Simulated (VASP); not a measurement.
# Br (Cmce) in VASP: further runs

Runs on Br. Level: HSE06. Tasks: single point.

All numbers are computed with VASP 6.6.1; they aren't measurements. Logs are shortened: lines on timing, memory, paths and dates and some standing lists are left out, and cuts for length are marked.

## (1) The cell of the first run

The structure is orthorhombic, space group Cmce (No. 64). Conventional cell: a = 7.797 Å, b = 4.309 Å, c = 8.687 Å, α = 90.00°, β = 90.00°, γ = 90.00°. Br (site symmetry m) has 3 Br at 2.39 to 3.15 Å within 3.2 Å.

## (2) Single point, HSE06

The input, POSCAR:

```
Br
1.0
    3.8984327422     -2.1546279663      0.0000000000
    3.8984327422      2.1546279663      0.0000000000
    0.0000000000      0.0000000000      8.6870957580
Br
4
Direct
    0.8584710952      0.1415289048      0.1180466778
    0.1415289048      0.8584710952      0.8819533222
    0.3584710952      0.6415289048      0.3819533222
    0.6415289048      0.3584710952      0.6180466778
```

The input, INCAR.step1:

```
SYSTEM = Br
PREC = Accurate ; ENCUT = 520
EDIFF = 1E-5 ; ISMEAR = 0
SIGMA = 0.05 ; LREAL = .False.
LASPH = .True. ; NELM = 100
ALGO = Normal ; ISIF = 2
LWAVE = .True. ; LCHARG = .False.
GGA = PE ; NBANDS = 22
```

The input, INCAR.step2:

```
SYSTEM = Br
PREC = Accurate ; ENCUT = 520
EDIFF = 1E-6 ; ISMEAR = 0
SIGMA = 0.05 ; LREAL = .False.
LASPH = .True. ; NELM = 100
ALGO = Normal ; ISIF = 2
LWAVE = .False. ; LCHARG = .False.
GGA = PE ; LHFCALC = .True.
HFSCREEN = 0.2079 ; PRECFOCK = Normal
ISTART = 1 ; NBANDS = 22
```

The input, KPOINTS:

```
Automatic mesh
0
Gamma
  4 4 2
  0 0 0
```

Potentials or basis: VASP PAW PBE potentials, release 64 (Br).

Started as:

```sh
$ cat potpaw_PBE.64/Br/POTCAR > POTCAR
$ cp INCAR.step1 INCAR
$ mpirun -np 1 vasp_std > vasp.out
$ cp INCAR.step2 INCAR
$ mpirun -np 1 vasp_std > vasp.out
```

OUTCAR:

```text
SYSTEM = Br
   PREC = Accurate
   ENCUT = 520
   EDIFF = 1E-6
   ISMEAR = 0
   LREAL = .False.
   LASPH = .True.
   NELM = 100
   ISIF = 2
   GGA = PE
   LHFCALC = .True.
   HFSCREEN = 0.2079
   PRECFOCK = Normal
   ISTART = 1

 ion  position               nearest neighbor table
   1  0.858  0.142  0.118-   2 2.39
   2  0.142  0.858  0.882-   1 2.39
   3  0.358  0.642  0.382-   4 2.39
   4  0.642  0.358  0.618-   3 2.39

  LATTYP: Found a base centered orthorhombic cell.
 ALAT       =     4.3092559326
 B/A-ratio  =     1.8093298719
 C/A-ratio  =     2.0159154838

  Lattice vectors:

 A1 = (  -3.8984327422,  -2.1546279663,   0.0000000000)
 A2 = (   3.8984327422,  -2.1546279663,   0.0000000000)
 A3 = (   0.0000000000,   0.0000000000,   8.6870957580)

Analysis of symmetry for initial positions (statically):
=====================================================================
 Subroutine PRICEL returns:
 Original cell was already a primitive cell.

 Routine SETGRP: Setting up the symmetry group for a
 base centered orthorhombic supercell.

 Subroutine GETGRP returns: Found  8 space group operations
 (whereof  4 operations were pure point group operations)
 out of a pool of  8 trial point group operations.

The static configuration has the point symmetry C_2h.
 The point group associated with its full space group is D_2h.

Analysis of symmetry for dynamics (positions and initial velocities):
=====================================================================
 Subroutine PRICEL returns:
 Original cell was already a primitive cell.

 Routine SETGRP: Setting up the symmetry group for a
 base centered orthorhombic supercell.

 Subroutine GETGRP returns: Found  8 space group operations
 (whereof  4 operations were pure point group operations)
 out of a pool of  8 trial point group operations.

The dynamic configuration has the point symmetry C_2h.
 The point group associated with its full space group is D_2h.

 Subroutine INISYM returns: Found  8 space group operations
 (whereof  4 operations are pure point group operations),
 and found     1 'primitive' translations

----------------------------------------------------------------------------------------

                                     Primitive cell

  volume of cell :     145.9375

  direct lattice vectors                    reciprocal lattice vectors
     3.898432742 -2.154627966  0.000000000     0.128256670 -0.232058623  0.000000000
     3.898432742  2.154627966  0.000000000     0.128256670  0.232058623  0.000000000
     0.000000000  0.000000000  8.687095758     0.000000000  0.000000000  0.115113270

  length of vectors
     4.454233887  4.454233887  8.687095758     0.265143316  0.265143316  0.115113270

  position of ions in fractional coordinates (direct lattice)
     0.858471095  0.141528905  0.118046678
     0.141528905  0.858471095  0.881953322
     0.358471095  0.641528905  0.381953322
     0.641528905  0.358471095  0.618046678

  ion indices of the primitive-cell ions
   primitive index   ion index
                 1           1
                 2           2
                 3           3
                 4           4

----------------------------------------------------------------------------------------

 KPOINTS: Automatic mesh

Automatic generation of k-mesh.
 Grid dimensions read from file:
 generate k-points for:    4    4    2

 Generating k-lattice:

  Cartesian coordinates                     Fractional coordinates (reciprocal lattice)
     0.032064167 -0.058014656  0.000000000     0.250000000  0.000000000  0.000000000
     0.032064167  0.058014656  0.000000000     0.000000000  0.250000000  0.000000000
     0.000000000  0.000000000  0.057556635     0.000000000  0.000000000  0.500000000

  Length of vectors
     0.066285829  0.066285829  0.057556635

  Shift w.r.t. Gamma in fractional coordinates (k-lattice)
     0.000000000  0.000000000  0.000000000

 Subroutine IBZKPT returns following result:
 ===========================================

 Found     14 irreducible k-points:

 Following reciprocal coordinates:
            Coordinates               Weight
  0.000000  0.000000  0.000000      1.000000
  0.250000 -0.000000  0.000000      4.000000
  0.500000 -0.000000  0.000000      2.000000
  0.250000  0.250000  0.000000      2.000000
  0.500000  0.250000  0.000000      4.000000
 -0.250000  0.250000  0.000000      2.000000
  0.500000  0.500000  0.000000      1.000000
  0.000000  0.000000  0.500000      1.000000
  0.250000 -0.000000  0.500000      4.000000
  0.500000 -0.000000  0.500000      2.000000
  0.250000  0.250000  0.500000      2.000000
  0.500000  0.250000  0.500000      4.000000
 -0.250000  0.250000  0.500000      2.000000
  0.500000  0.500000  0.500000      1.000000
   k-points           NKPTS =     14   k-points in BZ     NKDIM =     32   number of bands    NBANDS=     22
   number of dos      NEDOS =    301   number of ions     NIONS =      4
   total plane-waves  NPLWV =  90720
   dimension x,y,z NGX =    36 NGY =   36 NGZ =   70
   dimension x,y,z NGXF=    72 NGYF=   72 NGZF=  140
   ions per type =               4
   NGX,Y,Z   is equivalent  to a cutoff of  13.44, 13.44, 13.40 a.u.
   NGXF,Y,Z  is equivalent  to a cutoff of  26.87, 26.87, 26.79 a.u.
 SYSTEM =  Br
   PREC   = accura    normal or accurate (medium, high low for compatibility)
   ISTART =      1    job   : 0-new  1-cont  2-samecut
   ICHARG =      0    charge: 1-file 2-atom 10-const
   ISPIN  =      1    spin polarized calculation?
   LNONCOLLINEAR =      F non collinear calculations
   LSORBIT =      F    spin-orbit coupling
   LASPH  =      T    aspherical Exc in radial PAW
   ENCUT  =  520.0 eV  38.22 Ry    6.18 a.u.   8.28  8.28 16.15*2*pi/ulx,y,z
   NELM   =    100;   NELMIN=  2; NELMDL=  0     # of ELM steps
   EDIFF  = 0.1E-05   stopping-criterion for ELM
   LREAL  =      F    real-space projection
   EDIFFG = 0.1E-04   stopping-criterion for IOM
   NSW    =      0    number of steps for IOM
   IBRION =     -1    ionic relax: 0-MD 1-quasi-New 2-CG
   NFREE  =      0    steps in history (QN), initial steepest desc. (CG)
   ISIF   =      2    stress and relaxation
   ISYM   =      3    0-nonsym 1-usesym 2-fastsym
   POTIM  = 0.5000    time-step for ionic-motion
   TEBEG  =    0.0;   TEEND  =   0.0 temperature during run
   PSTRESS=    0.0 pullay stress
   NELECT =      28.0000    total number of electrons
   NUPDOWN=      -1.0000    fix difference up-down
   EMIN   =  10.00;   EMAX   =-10.00  energy-range for DOS
   EFERMI =   0.00;   METHOD = LEGACY
   ISMEAR =     0;   SIGMA  =   0.05  broadening in eV -4-tet -1-fermi 0-gaus
   EFERMI_NEDOS =   21; number of points for ismear=-14 and -15
   IALGO  =     38    algorithm
   IMIX   =      1    mixing-type and parameters
     AMIX     =   0.40;   BMIX     =  1.00
     AMIX_MAG =   1.60;   BMIX_MAG =  1.00
  volume/ion in A,a.u.               =      36.48       246.21
  Fermi-wavevector in a.u.,A,eV,Ry     =   0.944217  1.784312 12.130219  0.891546
  Thomas-Fermi vector in A             =   2.072000
   LORBIT       =      0    0 simple, 1 ext, 2 COOP (PROOUT), +10 PAW based schemes
   GGA     = PE    functional components
   LHFCALC =     T    Hartree Fock is set to
   PRECFOCK=normal    Normal, Fast or Accurate (Low or Medium for compatibility)
   ENCUT4O =  -1.0   cutoff for four orbital integrals eV
   NKREDX  =     1    reduce k-point grid by
   NKREDY  =     1    reduce k-point grid by
   NKREDZ  =     1    reduce k-point grid by
   AEXX    =    0.2500 exact exchange contribution
   HFSCREEN=    0.2079 screening length (either q_TF or 0.3 A-1)
   HFSCREENC=   0.2079 screening length for correlation (either q_TF or 0.3 A-1)
   ENCUTFOCK=  -1.0 apply spherical cutoff to Coloumb kernel
   IVDW    =     0    specifies the selected vdW correction
   LEPSILON=     F    determine dielectric tensor
   LRPA    =     F    only Hartree local field effects (RPA)
 non-spin polarized calculation
 Gauss-broadening in eV      SIGMA  =   0.05
  energy-cutoff  :      520.00
  volume of cell :      145.94
 maximum number of plane-waves:      3954
 NGX is ok and might be reduce to    36

 number of electron      28.0000003 magnetization

 Free energy of the ion-electron system (eV)
  ---------------------------------------------------
  ext. energy  EPLUGINS =         0.00000000
  ---------------------------------------------------
  free energy    TOTEN  =        -9.01475995 eV

  energy without entropy =       -9.01475995  energy(sigma->0) =       -9.01475995

 E-fermi :  -1.3438     XC(G=0):  -6.2990

 val. band max:       -1.6109246079   @ k =   0.5000  -0.0000   0.5000
 cond. band min:       0.9228066796   @ k =   0.0000   0.0000   0.0000
 fundamental gap:      2.5337312875
 Fermi energy:        -1.3438309339

 k-point     1 :       0.0000    0.0000    0.0000
  band No.  band energies     occupation
      1     -18.4968      2.00000
      2     -17.9008      2.00000
      3     -16.1007      2.00000
      4     -14.9972      2.00000
      5      -6.5417      2.00000
      6      -5.1759      2.00000
[... 14 lines left out ...]
     21       9.3984      0.00000
     22       9.3991      0.00000

 k-point     2 :       0.2500   -0.0000    0.0000
  band No.  band energies     occupation
      1     -18.3353      2.00000
      2     -17.9001      2.00000
      3     -15.9608      2.00000
      4     -15.1950      2.00000
      5      -6.5968      2.00000
      6      -5.7937      2.00000
[... 14 lines left out ...]
     21       8.5384      0.00000
     22       9.0990      0.00000

 k-point     3 :       0.5000   -0.0000    0.0000
  band No.  band energies     occupation
      1     -18.0325      2.00000
      2     -18.0325      2.00000
      3     -15.6098      2.00000
      4     -15.6098      2.00000
      5      -6.5758      2.00000
      6      -6.5758      2.00000
[... 14 lines left out ...]
     21      10.4717      0.00000
     22      10.4717      0.00000
[... 226 lines left out ...]
 k-point    13 :      -0.2500    0.2500    0.5000
  band No.  band energies     occupation
      1     -18.0321      2.00000
      2     -18.0321      2.00000
      3     -15.6120      2.00000
      4     -15.6120      2.00000
      5      -6.2406      2.00000
      6      -6.2406      2.00000
[... 14 lines left out ...]
     21       8.6558      0.00000
     22       8.6558      0.00000

 k-point    14 :       0.5000    0.5000    0.5000
  band No.  band energies     occupation
      1     -18.1606      2.00000
      2     -18.1606      2.00000
      3     -15.4638      2.00000
      4     -15.4638      2.00000
      5      -5.9510      2.00000
      6      -5.9510      2.00000
[... 14 lines left out ...]
     21       9.0241      0.00000
     22       9.0241      0.00000

------------------------ aborting loop because EDIFF is reached ----------------------------------------

  FORCE on cell =-STRESS in cart. coord.  units (eV):
  Direction    XX          YY          ZZ          XY          YZ          ZX
  --------------------------------------------------------------------------------------
  -------------------------------------------------------------------------------------
  Total        0.1286484     -0.5638738     -2.1427228      0.0000000     -0.0000000      0.0000000
  in kB        1.4123687     -6.1904978    -23.5239162      0.0000000     -0.0000000      0.0000000
  external PRESSURE =      -9.4340151 kB  Pullay stress =       0.0000000 kB

 VOLUME and BASIS-vectors are now :
 -----------------------------------------------------------------------------
  energy-cutoff  :      520.00
  volume of cell :      145.94
      direct lattice vectors                 reciprocal lattice vectors
     3.898432742 -2.154627966  0.000000000     0.128256670 -0.232058623  0.000000000
     3.898432742  2.154627966  0.000000000     0.128256670  0.232058623  0.000000000
     0.000000000  0.000000000  8.687095758     0.000000000  0.000000000  0.115113270

 POSITION                                       TOTAL-FORCE (eV/Angst)
 -----------------------------------------------------------------------------------
      3.89843     -1.54474      1.02548         0.000000     -0.384575     -0.694117
      3.89843      1.54474      7.66161         0.000000      0.384575      0.694117
      3.89843      0.60988      3.31807         0.000000     -0.384575      0.694117
      3.89843     -0.60988      5.36903         0.000000      0.384575     -0.694117
 -----------------------------------------------------------------------------------
    total drift:                                0.000000     -0.000000      0.000000

  FREE ENERGIE OF THE ION-ELECTRON SYSTEM (eV)
  ---------------------------------------------------
  free  energy   TOTEN  =        -9.0147599501 eV

  energy  without entropy=       -9.0147599501  energy(sigma->0) =       -9.01475995
```

It took 72 min on 1 thread of Intel Xeon 8259CL, shared host; peak memory 0.43 GiB.

What came out:

```yaml
Free_energy: -9.0148 eV
Pressure: -0.9 GPa
Largest_force: 0.794 eV/Å
Band_gap_on_the_k_mesh: 2.53 eV (least direct gap 2.59 eV)
```

Forces in eV/Å, atoms in the order of the input:
```
Br   0.000 -0.385 -0.694
Br   0.000  0.385  0.694
Br   0.000 -0.385  0.694
Br   0.000  0.385 -0.694
```

Caveat: this functional lacks dispersion, which holds the molecules together, so the pressure and a relaxed volume are unreliable; the PAW data sets were made with another functional, which shifts forces and pressure a little. A k mesh can miss the band edges.

## (3) Single point, HSE06 (36.27 Å³/atom)

This run uses another cell than the first one, of 36.27 Å³/atom.

The input, POSCAR:

```
Br
1.0
    3.7254280071     -2.1990533147      0.0000000000
    3.7254280071      2.1990533147      0.0000000000
    0.0000000000      0.0000000000      8.8546318345
Br
4
Direct
    0.8687485433      0.1312514567      0.1126587578
    0.1312514567      0.8687485433      0.8873412422
    0.3687485433      0.6312514567      0.3873412422
    0.6312514567      0.3687485433      0.6126587578
```

The input, INCAR.step1:

```
SYSTEM = Br
PREC     = Accurate       ! precision mode
ENCUT    = 520            ! plane-wave cutoff, eV
EDIFF    = 1E-5           ! SCF threshold, eV
ISMEAR   = 0              ! smearing method
SIGMA    = 0.05           ! smearing width, eV
LREAL    = .False.        ! projectors in reciprocal space
LASPH    = .True.         ! aspherical terms in the spheres
NELM     = 80             ! most SCF steps
ALGO     = Normal         ! electronic algorithm
ISIF     = 2              ! what is computed and relaxed
LWAVE    = .True.         ! write WAVECAR
LCHARG   = .False.        ! write CHGCAR
NBANDS   = 22             ! bands
GGA      = PE             ! functional
```

The input, INCAR.step2:

```
SYSTEM = Br
PREC     = Accurate       ! precision mode
ENCUT    = 520            ! plane-wave cutoff, eV
EDIFF    = 1E-6           ! SCF threshold, eV
ISMEAR   = 0              ! smearing method
SIGMA    = 0.05           ! smearing width, eV
LREAL    = .False.        ! projectors in reciprocal space
LASPH    = .True.         ! aspherical terms in the spheres
NELM     = 80             ! most SCF steps
ALGO     = Normal         ! electronic algorithm
ISIF     = 2              ! what is computed and relaxed
LWAVE    = .False.        ! write WAVECAR
LCHARG   = .False.        ! write CHGCAR
GGA      = PE             ! functional
LHFCALC  = .True.         ! exact exchange
HFSCREEN = 0.2079         ! screening, 1/A
PRECFOCK = Normal       
NBANDS   = 22             ! bands
ISTART   = 1
```

KPOINTS is that of step 2.

Potentials or basis: VASP PAW PBE potentials, release 64 (Br).

Started as:

```sh
$ cat potpaw_PBE.64/Br/POTCAR > POTCAR
$ cp INCAR.step1 INCAR
$ mpirun -np 1 vasp_std > vasp.out
$ cp INCAR.step2 INCAR
$ mpirun -np 1 vasp_std > vasp.out
```

OUTCAR:

```text
SYSTEM = Br
   PREC = Accurate
   ENCUT = 520
   EDIFF = 1E-6
   ISMEAR = 0
   LREAL = .False.
   LASPH = .True.
   NELM = 80
   ISIF = 2
   GGA = PE
   LHFCALC = .True.
   HFSCREEN = 0.2079
   PRECFOCK = Normal
   ISTART = 1

 ion  position               nearest neighbor table
   1  0.869  0.131  0.113-   2 2.31
   2  0.131  0.869  0.887-   1 2.31
   3  0.369  0.631  0.387-   4 2.31
   4  0.631  0.369  0.613-   3 2.31
[... 547 lines left out ...]

  FORCE on cell =-STRESS in cart. coord.  units (eV):
  Direction    XX          YY          ZZ          XY          YZ          ZX
  --------------------------------------------------------------------------------------
  -------------------------------------------------------------------------------------
  Total        0.2481085      0.2499278      0.1531388      0.0000000     -0.0000000      0.0000000
  in kB        2.7399317      2.7600232      1.6911550      0.0000000     -0.0000000      0.0000000
  external PRESSURE =       2.3970366 kB  Pullay stress =       0.0000000 kB

 VOLUME and BASIS-vectors are now :
 -----------------------------------------------------------------------------
  energy-cutoff  :      520.00
  volume of cell :      145.08
      direct lattice vectors                 reciprocal lattice vectors
     3.725428007 -2.199053315  0.000000000     0.134212767 -0.227370567  0.000000000
     3.725428007  2.199053315  0.000000000     0.134212767  0.227370567  0.000000000
     0.000000000  0.000000000  8.854631834     0.000000000  0.000000000  0.112935243

 POSITION                                       TOTAL-FORCE (eV/Angst)
 -----------------------------------------------------------------------------------
      3.72543     -1.62180      0.99755         0.000000     -0.011854     -0.010006
      3.72543      1.62180      7.85708         0.000000      0.011854      0.010006
      3.72543      0.57726      3.42976         0.000000     -0.011854      0.010006
      3.72543     -0.57726      5.42487         0.000000      0.011854     -0.010006
 -----------------------------------------------------------------------------------
    total drift:                               -0.000000      0.000000     -0.000000

  FREE ENERGIE OF THE ION-ELECTRON SYSTEM (eV)
  ---------------------------------------------------
  free  energy   TOTEN  =        -9.0911467407 eV

  energy  without entropy=       -9.0911467407  energy(sigma->0) =       -9.09114674
```

Run time: 1.6 h. Hardware: 1 thread of Intel Xeon 8259CL, shared host; peak memory 0.37 GiB.

What came out:

| Quantity | Value |
| --- | --- |
| Free energy | -9.0911 eV |
| Pressure | 0.2 GPa |
| Largest force | 0.016 eV/Å |
| Band gap on the k mesh | 2.86 eV |

Forces in eV/Å, atoms in the order of the input:
```
Br   0.000 -0.012 -0.010
Br   0.000  0.012  0.010
Br   0.000 -0.012  0.010
Br   0.000  0.012 -0.010
```

Stress tensor (GPa, compression positive):
```
0.27 0.00 0.00
0.00 0.28 0.00
0.00 0.00 0.17
```

Levels at points of the mesh, in eV from the valence-band top:
| k point | band 10 | band 11 | band 12 | band 13 | band 14 | band 15 | band 16 | band 17 | band 18 | band 19 |
| --- | --- | --- | --- | --- | --- | --- | --- | --- | --- | --- |
| (0.00, 0.00, 0.00) | -1.98 | -1.05 | -0.35 | -0.33 | 0.00 | 2.86 | 3.94 | 6.81 | 7.60 | 8.59 |
| (0.50, 0.00, 0.00) | -2.37 | -0.89 | -0.89 | -0.43 | -0.43 | 3.76 | 3.76 | 8.13 | 8.13 | 10.16 |
| (0.50, 0.50, 0.00) | -2.26 | -1.45 | -1.17 | -0.38 | -0.15 | 2.94 | 3.78 | 8.54 | 8.81 | 9.28 |
| (0.00, 0.00, 0.50) | -2.03 | -0.86 | -0.86 | -0.16 | -0.16 | 3.27 | 3.27 | 7.48 | 7.48 | 9.33 |
| (0.50, 0.00, 0.50) | -2.45 | -0.61 | -0.61 | -0.04 | -0.04 | 3.40 | 3.40 | 8.41 | 8.41 | 9.62 |
| (0.50, 0.50, 0.50) | -2.23 | -0.93 | -0.93 | -0.73 | -0.73 | 3.26 | 3.26 | 9.31 | 9.31 | 10.03 |

Caveat: this functional lacks dispersion, which holds the molecules together, so the pressure and a relaxed volume are unreliable; the PAW data sets were made with another functional, which shifts forces and pressure a little. A k mesh can miss the band edges.
